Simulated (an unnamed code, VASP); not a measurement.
## Two plane-wave programs on SiC

```
CELL_PARAMETERS angstrom
3.09693 0.00000 0.00000
0.00000 4.37972 0.00000
0.00000 0.00000 32.58155
ATOMIC_POSITIONS crystal
Si 0.00000 0.04540 0.22262
Si 0.50000 0.49598 0.26073
Si 0.00000 0.99936 0.31027
Si 0.50000 0.49663 0.35734
Si 0.00000 0.99751 0.40498
Si 0.50000 0.49719 0.45248
Si 0.00000 0.99739 0.50000
Si 0.50000 0.49719 0.54752
Si 0.00000 0.99751 0.59502
Si 0.50000 0.49663 0.64266
Si 0.00000 0.99936 0.68973
Si 0.50000 0.49598 0.73927
Si 0.00000 0.04540 0.77738
C 0.50000 0.23983 0.21520
C 0.00000 0.74034 0.26196
C 0.50000 0.24937 0.30978
C 0.00000 0.74658 0.35745
C 0.50000 0.24732 0.40497
C 0.00000 0.74714 0.45247
C 0.50000 0.24727 0.50000
C 0.00000 0.74714 0.54753
C 0.50000 0.24732 0.59503
C 0.00000 0.74658 0.64255
C 0.50000 0.24937 0.69022
C 0.00000 0.74034 0.73804
C 0.50000 0.23983 0.78480
```

Alike in both runs: functional PBE; k mesh 5 × 4 × 1; occupations gaussian, width 0.03 eV; no spin polarisation.

The unnamed code relaxed the structure, and its values are those at the end. VASP's run is a single point on that final structure, the one shown.

|  | VASP | unnamed code |
| --- | --- | --- |
| version | VASP 6.6.1 | unnamed code |
| potentials or method | VASP PAW PBE potentials, release 64 (Si, C), cutoff 520 eV | scalar-relativistic, plane waves, PAW |
| valence electrons in the cell | 104 | 104 |

|  | VASP | unnamed code | unnamed code less VASP |
| --- | --- | --- | --- |
| gap on the k mesh at the Fermi level (eV) | 0.95 | 0.96 | +0.008 |
| least direct gap on the mesh (eV) | 1.45 | 1.45 | +0.003 |
| rms of the force components (eV/Å) | 0.010 | 0.010 | -0.0004 |

The unnamed code's warnings: vacuum density over bound.

Time and hardware:

- unnamed code: 38 s of wall time on 1 NVIDIA H100 GPU, with 2 threads of an AMD EPYC 7R13 (Zen 3).

Each run was timed once on a host shared with other jobs, which can slow it. The unnamed code's time covers its whole relaxation, of 5 steps. The unnamed code was a development build. These times show the scale of the cost.
